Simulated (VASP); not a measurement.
# LiFeN (P-6m2) in VASP: single point with PBE+U

Aim: the single point of LiFeN with PBE+U.

Program: VASP 6.6.1. These are calculated values, not measurements. Logs are shortened: lines on timing, memory, paths and dates and some standing lists are left out, and cuts for length are marked.

### Step 1. The cell of the first run

It takes space group P-6m2 (No. 187, hexagonal). The conventional cell has a = 3.101 Å, b = 3.101 Å, c = 4.145 Å, α = 90.00°, β = 90.00°, γ = 120.00°. Fe (site symmetry -6m2) has 3 N at 1.79 Å within 2.4 Å. N (site symmetry -6m2) has 3 Fe at 1.79 Å and 2 Li at 2.07 Å within 2.4 Å. Within 2.8 Å of Li (site symmetry -6m2) lie 2 N at 2.07 Å and 6 Fe at 2.74 Å.

### Step 2. Single point, PBE+U, collinear spin, ferromagnetic start

Contents of POSCAR:

```
LiFeN
1.0
    3.1006003459      0.0000000000      0.0000000000
   -1.5503001729      2.6851986665      0.0000000000
    0.0000000000      0.0000000000      4.1453390000
Fe N Li
1 1 1
Direct
    0.3333333333      0.6666666667      0.5000000000
    0.0000000000      0.0000000000      0.5000000000
    0.0000000000      0.0000000000      0.0000000000
```

Contents of INCAR.step1:

```
SYSTEM = LiFeN
  PREC = Accurate
  ENCUT = 520
  EDIFF = 1E-7
  ISMEAR = -1
  SIGMA = 0.05
  LREAL = .FALSE.
  LASPH = .TRUE.
  NELM = 150
  ALGO = Normal
  ISIF = 2
  LWAVE = .FALSE.
  LCHARG = .TRUE.
  ISPIN = 2
  MAGMOM = 3 0 0
  LMAXMIX = 4
  LDAU = .TRUE.
  LDAUTYPE = 2
  LDAUL = 2 -1 -1
  LDAUU = 8 0 0
  LDAUJ = 0 0 0
  LDAUPRINT = 1
  GGA = PE
  NBANDS = 19
```

Contents of KPOINTS.step1:

```
regular mesh
0
G
  10 10 7
  0 0 0
```

Contents of INCAR.step2:

```
SYSTEM = LiFeN
  PREC = Accurate
  ENCUT = 520
  EDIFF = 1E-7
  ISMEAR = -5
  SIGMA = 0.05
  LREAL = .FALSE.
  LASPH = .TRUE.
  NELM = 150
  ALGO = Normal
  ISIF = 2
  LWAVE = .FALSE.
  LCHARG = .FALSE.
  ISPIN = 2
  MAGMOM = 3 0 0
  LORBIT = 11
  LMAXMIX = 4
  LDAU = .TRUE.
  LDAUTYPE = 2
  LDAUL = 2 -1 -1
  LDAUU = 8 0 0
  LDAUJ = 0 0 0
  LDAUPRINT = 1
  GGA = PE
  NEDOS = 2001
  ICHARG = 11
```

Contents of KPOINTS.step2:

```
regular mesh
0
G
  15 15 11
  0 0 0
```

Potentials or basis: VASP PAW PBE potentials, release 64 (Fe, N, Li_sv).

Started as:

```sh
cat potpaw_PBE.64/Fe/POTCAR potpaw_PBE.64/N/POTCAR potpaw_PBE.64/Li_sv/POTCAR > POTCAR
cp INCAR.step1 INCAR
cp KPOINTS.step1 KPOINTS
mpirun -np 1 vasp_std > vasp.out
cp INCAR.step2 INCAR
cp KPOINTS.step2 KPOINTS
mpirun -np 1 vasp_std > vasp.out
```

OUTCAR:

```text
SYSTEM = LiFeN
   PREC = Accurate
   ENCUT = 520
   EDIFF = 1E-7
   ISMEAR = -5
   LREAL = .FALSE.
   LASPH = .TRUE.
   NELM = 150
   ISIF = 2
   ISPIN = 2
   LORBIT = 11
   GGA = PE
   ICHARG = 11

 ion  position               nearest neighbor table
   1  0.333  0.667  0.500-   2 1.79   2 1.79   2 1.79   3 2.74   3 2.74   3 2.74   3 2.74   3 2.74
                             3 2.74
   2  0.000  0.000  0.500-   1 1.79   1 1.79   1 1.79   3 2.07   3 2.07
   3  0.000  0.000  0.000-   2 2.07   2 2.07   1 2.74   1 2.74   1 2.74   1 2.74   1 2.74   1 2.74

  LATTYP: Found a hexagonal cell.
 ALAT       =     3.1006003459
 C/A-ratio  =     1.3369472159

  Lattice vectors:

 A1 = (   3.1006003459,   0.0000000000,   0.0000000000)
 A2 = (  -1.5503001729,   2.6851986665,   0.0000000000)
 A3 = (   0.0000000000,   0.0000000000,   4.1453390000)

Analysis of symmetry for initial positions (statically):
=====================================================================
 Subroutine PRICEL returns:
 Original cell was already a primitive cell.

 Routine SETGRP: Setting up the symmetry group for a
 hexagonal supercell.

 Subroutine GETGRP returns: Found 12 space group operations
 (whereof 12 operations were pure point group operations)
 out of a pool of 24 trial point group operations.

The static configuration has the point symmetry D_3h.

Analysis of symmetry for dynamics (positions and initial velocities):
=====================================================================
 Subroutine PRICEL returns:
 Original cell was already a primitive cell.

 Routine SETGRP: Setting up the symmetry group for a
 hexagonal supercell.

 Subroutine GETGRP returns: Found 12 space group operations
 (whereof 12 operations were pure point group operations)
 out of a pool of 24 trial point group operations.

The dynamic configuration has the point symmetry D_3h.

Analysis of structural, dynamic, and magnetic symmetry:
=====================================================================
 Subroutine PRICEL returns:
 Original cell was already a primitive cell.

 Routine SETGRP: Setting up the symmetry group for a
 hexagonal supercell.

 Subroutine GETGRP returns: Found 12 space group operations
 (whereof 12 operations were pure point group operations)
 out of a pool of 24 trial point group operations.

The overall configuration has the point symmetry D_3h.

 Subroutine INISYM returns: Found 12 space group operations
 (whereof 12 operations are pure point group operations),
 and found     1 'primitive' translations

----------------------------------------------------------------------------------------

                                     Primitive cell

  volume of cell :      34.5130

  direct lattice vectors                    reciprocal lattice vectors
     3.100600346  0.000000000  0.000000000     0.322518186  0.186205962  0.000000000
    -1.550300173  2.685198666  0.000000000     0.000000000  0.372411923  0.000000000
     0.000000000  0.000000000  4.145339000     0.000000000  0.000000000  0.241234794

  length of vectors
     3.100600346  3.100600346  4.145339000     0.372411923  0.372411923  0.241234794

  position of ions in fractional coordinates (direct lattice)
     0.333333333  0.666666667  0.500000000
     0.000000000  0.000000000  0.500000000
     0.000000000  0.000000000  0.000000000

  ion indices of the primitive-cell ions
   primitive index   ion index
                 1           1
                 2           2
                 3           3

----------------------------------------------------------------------------------------

 KPOINTS: regular mesh

Automatic generation of k-mesh.
 Grid dimensions read from file:
 generate k-points for:   15   15   11

 Generating k-lattice:

  Cartesian coordinates                     Fractional coordinates (reciprocal lattice)
     0.021501212  0.012413731  0.000000000     0.066666667 -0.000000000  0.000000000
     0.000000000  0.024827462  0.000000000     0.000000000  0.066666667  0.000000000
     0.000000000  0.000000000  0.021930436     0.000000000  0.000000000  0.090909091

  Length of vectors
[... 41 lines left out ...]
   total plane-waves  NPLWV =  18432
   dimension x,y,z NGX =    24 NGY =   24 NGZ =   32
   dimension x,y,z NGXF=    48 NGYF=   48 NGZF=   64
   ions per type =               1   1   1
   NGX,Y,Z   is equivalent  to a cutoff of  12.87, 12.87, 12.83 a.u.
   NGXF,Y,Z  is equivalent  to a cutoff of  25.74, 25.74, 25.67 a.u.
 SYSTEM =  LiFeN
   PREC   = accura    normal or accurate (medium, high low for compatibility)
   ISTART =      0    job   : 0-new  1-cont  2-samecut
   ICHARG =     11    charge: 1-file 2-atom 10-const
   ISPIN  =      2    spin polarized calculation?
   LNONCOLLINEAR =      F non collinear calculations
   LSORBIT =      F    spin-orbit coupling
   LASPH  =      T    aspherical Exc in radial PAW
   ENCUT  =  520.0 eV  38.22 Ry    6.18 a.u.   5.77  5.77  7.71*2*pi/ulx,y,z
   NELM   =    150;   NELMIN=  2; NELMDL=  0     # of ELM steps
   EDIFF  = 0.1E-06   stopping-criterion for ELM
   LREAL  =      F    real-space projection
   EDIFFG = 0.1E-05   stopping-criterion for IOM
   NSW    =      0    number of steps for IOM
   IBRION =     -1    ionic relax: 0-MD 1-quasi-New 2-CG
   NFREE  =      0    steps in history (QN), initial steepest desc. (CG)
   ISIF   =      2    stress and relaxation
   ISYM   =      2    0-nonsym 1-usesym 2-fastsym
   POTIM  = 0.5000    time-step for ionic-motion
   TEBEG  =    0.0;   TEEND  =   0.0 temperature during run
   PSTRESS=    0.0 pullay stress
   NELECT =      16.0000    total number of electrons
   NUPDOWN=      -1.0000    fix difference up-down
   EMIN   =  10.00;   EMAX   =-10.00  energy-range for DOS
   EFERMI =   0.00;   METHOD = LEGACY
   ISMEAR =    -5;   SIGMA  =   0.05  broadening in eV -4-tet -1-fermi 0-gaus
   EFERMI_NEDOS =   21; number of points for ismear=-14 and -15
   IALGO  =     38    algorithm
   IMIX   =      4    mixing-type and parameters
     AMIX     =   0.40;   BMIX     =  1.00
     AMIX_MAG =   1.60;   BMIX_MAG =  1.00
  volume/ion in A,a.u.               =      11.50        77.63
  Fermi-wavevector in a.u.,A,eV,Ry     =   1.267031  2.394342 21.842368  1.605369
  Thomas-Fermi vector in A             =   2.400201
   LORBIT       =     11    0 simple, 1 ext, 2 COOP (PROOUT), +10 PAW based schemes
 LDA+U is selected, type is set to LDAUTYPE =  2
   angular momentum for each species LDAUL =     2   -1   -1
   U (eV)           for each species LDAUU =   8.0  0.0  0.0
   J (eV)           for each species LDAUJ =   0.0  0.0  0.0
   GGA     = PE    functional components
   LHFCALC =     F    Hartree Fock is set to
   AEXX    =    0.0000 exact exchange contribution
   IVDW    =     0    specifies the selected vdW correction
   LEPSILON=     F    determine dielectric tensor
   LRPA    =     F    only Hartree local field effects (RPA)
 spin polarized calculation
 Fermi weights with tetrahedron method with Bloechl corrections
  energy-cutoff  :      520.00
  volume of cell :       34.51
 maximum number of plane-waves:       942
 NGX is ok and might be reduce to    24

atom =   1  type =  1  l = 2

 onsite density matrix

spin component  1

  1.1008 -0.0000 -0.0000  0.0000 -0.0000
 -0.0000  0.9980 -0.0000  0.0000 -0.0000
 -0.0000 -0.0000  0.9423 -0.0000 -0.0000
  0.0000  0.0000 -0.0000  0.9980 -0.0000
 -0.0000 -0.0000 -0.0000 -0.0000  1.1008

spin component  2

  0.1952  0.0000 -0.0000 -0.0000  0.0000
  0.0000  0.0483  0.0000  0.0000  0.0000
 -0.0000  0.0000  0.8636  0.0000 -0.0000
 -0.0000  0.0000  0.0000  0.0483  0.0000
  0.0000  0.0000 -0.0000  0.0000  0.1952

 occupancies and eigenvectors

  o =  0.0483  v =  0.0000  0.0000  0.0000  0.0000  0.0000 -0.0000  0.8778 -0.0000 -0.4791 -0.0000      0.0000  0.0000  0.0000  0.0000  0.0000  0.0000  0.0000  0.0000  0.0000  0.0000
  o =  0.0483  v =  0.0000  0.0000  0.0000  0.0000  0.0000  0.0000  0.4791 -0.0000  0.8778 -0.0000      0.0000  0.0000  0.0000  0.0000  0.0000  0.0000  0.0000  0.0000  0.0000  0.0000
  o =  0.1952  v =  0.0000  0.0000  0.0000  0.0000  0.0000  0.1652 -0.0000 -0.0000 -0.0000 -0.9863      0.0000  0.0000  0.0000  0.0000  0.0000  0.0000  0.0000  0.0000  0.0000  0.0000
  o =  0.1952  v =  0.0000  0.0000  0.0000  0.0000  0.0000 -0.9863 -0.0000 -0.0000  0.0000 -0.1652      0.0000  0.0000  0.0000  0.0000  0.0000  0.0000  0.0000  0.0000  0.0000  0.0000
  o =  0.8636  v =  0.0000  0.0000  0.0000  0.0000  0.0000 -0.0000 -0.0000  1.0000  0.0000 -0.0000      0.0000  0.0000  0.0000  0.0000  0.0000  0.0000  0.0000  0.0000  0.0000  0.0000
  o =  0.9423  v =  0.0000  0.0000  1.0000  0.0000  0.0000  0.0000  0.0000  0.0000  0.0000  0.0000      0.0000  0.0000  0.0000  0.0000  0.0000  0.0000  0.0000  0.0000  0.0000  0.0000
  o =  0.9980  v =  0.0000  0.8780 -0.0000 -0.4788 -0.0000  0.0000  0.0000  0.0000  0.0000  0.0000      0.0000  0.0000  0.0000  0.0000  0.0000  0.0000  0.0000  0.0000  0.0000  0.0000
  o =  0.9980  v = -0.0000  0.4788 -0.0000  0.8780 -0.0000  0.0000  0.0000  0.0000  0.0000  0.0000      0.0000  0.0000  0.0000  0.0000  0.0000  0.0000  0.0000  0.0000  0.0000  0.0000
  o =  1.1008  v = -0.9737 -0.0000  0.0000 -0.0000 -0.2276  0.0000  0.0000  0.0000  0.0000  0.0000      0.0000  0.0000  0.0000  0.0000  0.0000  0.0000  0.0000  0.0000  0.0000  0.0000
  o =  1.1008  v = -0.2276  0.0000 -0.0000 -0.0000  0.9737  0.0000  0.0000  0.0000  0.0000  0.0000      0.0000  0.0000  0.0000  0.0000  0.0000  0.0000  0.0000  0.0000  0.0000  0.0000

 number of electron      15.9999985 magnetization       3.8467629

 Free energy of the ion-electron system (eV)
  ---------------------------------------------------
  ext. energy  EPLUGINS =         0.00000000
  ---------------------------------------------------
  free energy    TOTEN  =       -14.52950104 eV

  energy without entropy =      -14.52950104  energy(sigma->0) =      -14.52950104

 E-fermi :   4.6603     XC(G=0): -10.1008

 val. band max:        4.7049028579   @ k =   0.0000   0.0000   0.0909
 cond. band min:       4.6432936744   @ k =   0.3333   0.0667   0.4545
 fundamental gap:     -0.0616091835
 Fermi energy:         4.6603028441

 spin component 1

 k-point     1 :       0.0000    0.0000    0.0000
  band No.  band energies     occupation
      1     -42.0341      1.00000
      2     -11.7611      1.00000
      3      -6.2198      1.00000
      4      -6.2198      1.00000
      5      -2.9206      1.00000
      6      -2.9206      1.00000
      7      -1.9887      1.00000
      8      -0.3459      1.00000
      9       4.5925      0.99171
     10       4.9993      0.00000
     11       4.9993      0.00000
     12      12.4799      0.00000
[... 793 lines left out ...]
      3      -1.4360      1.00000
      4       0.3259      1.00000
      5       0.7411      1.00000
      6       1.2183      1.00000
      7       5.6647      0.00000
      8       7.3342      0.00000
      9       8.0661      0.00000
     10       8.3151      0.00000
     11       9.7061      0.00000
     12       9.8144      0.00000
     13      12.3175      0.00000
     14      13.4606      0.00000

 [... further k-points ...]
[... 5 lines left out ...]
  --------------------------------------------------------------------------------------
  -------------------------------------------------------------------------------------
  Total        9.8711208      9.8711208     -0.0947380      0.0000000     -0.0000000      0.0000000
  in kB      458.2418844    458.2418844     -4.3979705      0.0000000     -0.0000000      0.0000000
  external PRESSURE =     304.0285995 kB  Pullay stress =       0.0000000 kB

 VOLUME and BASIS-vectors are now :
 -----------------------------------------------------------------------------
  energy-cutoff  :      520.00
  volume of cell :       34.51
      direct lattice vectors                 reciprocal lattice vectors
     3.100600346  0.000000000  0.000000000     0.322518186  0.186205962  0.000000000
    -1.550300173  2.685198666  0.000000000     0.000000000  0.372411923  0.000000000
     0.000000000  0.000000000  4.145339000     0.000000000  0.000000000  0.241234794

 POSITION                                       TOTAL-FORCE (eV/Angst)
 -----------------------------------------------------------------------------------
     -0.00000      1.79013      2.07267         0.000000      0.000000      0.000000
      0.00000      0.00000      2.07267        -0.000000     -0.000000      0.000000
      0.00000      0.00000      0.00000         0.000000      0.000000      0.000000
 -----------------------------------------------------------------------------------
    total drift:                                0.001090     -0.000629      0.000000

  FREE ENERGIE OF THE ION-ELECTRON SYSTEM (eV)
  ---------------------------------------------------
  free  energy   TOTEN  =       -14.5295010398 eV

  energy  without entropy=      -14.5295010398  energy(sigma->0) =      -14.52950104

 total charge

# of ion       s       p       d       tot
------------------------------------------
    1        0.561   0.772   6.444   7.778
    2        1.258   2.591   0.000   3.849
    3        2.031   0.068   0.000   2.099
--------------------------------------------------
tot          3.850   3.431   6.444  13.726

 magnetization (x)

# of ion       s       p       d       tot
------------------------------------------
    1        0.047   0.093   3.777   3.917
    2        0.005   0.067   0.000   0.072
    3       -0.001  -0.004   0.000  -0.005
--------------------------------------------------
tot          0.052   0.156   3.777   3.985
```

Wall time 1.9 min (1 thread of Intel Xeon 8481C, shared host); peak memory 0.26 GiB.

What came out:

```
Net moment                                            : 3.85 μB per cell
Site moments                                          : Fe +3.92; N +0.07; Li -0.01 μB
Valence electrons inside the program's atomic spheres : Fe 7.78; N 3.85; Li 2.10
```

Eigenvalues of the final occupation matrices:
```
    site  spin  trace               eigenvalues
site 1 d     1   5.14  0.94 1.00 1.00 1.10 1.10
site 1 d     2   1.35  0.05 0.05 0.20 0.20 0.86
```

Caveat: the cutoff is under 1.25 times the usual one of these potentials, so pressure, stress and relaxed cells hold a basis-set (Pulay) error; a cell with one magnetic atom can't hold antiferromagnetic order, which such compounds often take. The state reached can hang on the start; a lower one may exist.
